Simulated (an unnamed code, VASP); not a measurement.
## MgTi2N3 in VASP and in the unnamed code

Contents of INCAR:

```
SYSTEM = MgTi2N3
ALGO = Normal ; EDIFF = 1E-6
ENCUT = 520 ; GGA = PE
ISIF = 2 ; ISMEAR = 0
LASPH = .TRUE. ; LCHARG = .FALSE.
LREAL = .FALSE. ; LWAVE = .FALSE.
NBANDS = 53 ; NELM = 60
PREC = Accurate ; SIGMA = 0.2
```

KPOINTS

```
k-points
0
G
  8 4 4
  0 0 0
```

File POSCAR:

```
MgTi2N3
1.0
    1.5049496723     -2.6066492953      0.0000000000
   -4.5148490170     -2.6066492953      0.0000000000
    0.0000000000      0.0000000000     -7.4902519872
Mg Ti N
2 4 6
Direct
    0.5000000000      0.5000000000      0.5000000000
    1.0000000000      0.0000000000      0.5000000000
    0.5000000000      0.8333333333      0.8339298375
    0.0000000000      0.3333333333      0.8339298375
    0.0000000000      0.6666666667      0.1660701625
    0.5000000000      0.1666666667      0.1660701625
    0.5000000000      0.8333333333      0.3191166339
    0.0000000000      0.3333333333      0.3191166339
    0.0000000000      0.6666666667      0.6808833661
    0.5000000000      0.1666666667      0.6808833661
    0.5000000000      0.5000000000      1.0000000000
    1.0000000000      0.0000000000      1.0000000000
```

Input for the unnamed code:

```yaml
crystal:
  lattice:
    - [1.5049496723, -2.6066492953, 0.0]
    - [-4.514849017, -2.6066492953, 0.0]
    - [0.0, 0.0, -7.4902519872]
  atoms:
    - { symbol: Mg, position: [0.5, 0.5, 0.5] }
    - { symbol: Mg, position: [1.0, 0.0, 0.5] }
    - { symbol: Ti, position: [0.5, 0.8333333333, 0.8339298375] }
    - { symbol: Ti, position: [0.0, 0.3333333333, 0.8339298375] }
    - { symbol: Ti, position: [0.0, 0.6666666667, 0.1660701625] }
    - { symbol: Ti, position: [0.5, 0.1666666667, 0.1660701625] }
    - { symbol: "N", position: [0.5, 0.8333333333, 0.3191166339] }
    - { symbol: "N", position: [0.0, 0.3333333333, 0.3191166339] }
    - { symbol: "N", position: [0.0, 0.6666666667, 0.6808833661] }
    - { symbol: "N", position: [0.5, 0.1666666667, 0.6808833661] }
    - { symbol: "N", position: [0.5, 0.5, 1.0] }
    - { symbol: "N", position: [1.0, 0.0, 1.0] }
basis:
  ecutwfc: 420
kpoints:
  mp_grid: { grid: [8, 4, 4] }
hamiltonian:
  xc: pbe
scf:
  occupations: { method: gaussian, width: 0.2 }
  lower_state_search: "off"
output:
  forces: true
  stress: true
  eigenvalues: true
```

Alike in both runs: task single point; functional PBE; k mesh 8 × 4 × 4; occupations gaussian, width 0.2 eV; no spin polarisation.

|  | VASP | unnamed code |
| --- | --- | --- |
| version | VASP 6.6.1 | unnamed code |
| potentials or method | VASP PAW PBE potentials, release 64 (Mg, Ti_sv, N) | scalar-relativistic, plane waves, PAW |
| plane-wave cutoff (eV) | 520 | 420 |
| valence electrons in the cell | 82 | 98 |

VASP gave:

```
gap on the k mesh at the Fermi level (eV)                     : none
pressure (GPa)                                                : 0.1
traceless stress, the component that is largest in VASP (GPa) : -0.16
rms of the force components (eV/Å)                            : 0.019
```

Estimate the unnamed code's values.

gap on the k mesh at the Fermi level (eV): none; pressure (GPa): 0.0; traceless stress, the component that is largest in VASP (GPa): -0.16; rms of the force components (eV/Å): 0.007.

Atom by atom the forces differ by 0.017 eV/Å (rms over components). A gap of «none» marks a metal or a gap that the smearing closes. VASP's potentials hold 82 valence electrons a cell and the unnamed code's 98, so a difference there can come from the potentials and not from the codes.

How long it took:

- unnamed code: 16 s of wall time on 1 thread of an AMD EPYC 7R43 (Zen 3), started by `dft run input.yaml --threads 1 --pin off --max-ram 2560MiB --backend cpu --events-out ev --progress --plain --runs-dir out`.

Each run was timed once on a shared host, so it is rough. A time includes anything else that the run computed. The unnamed code was a development build.
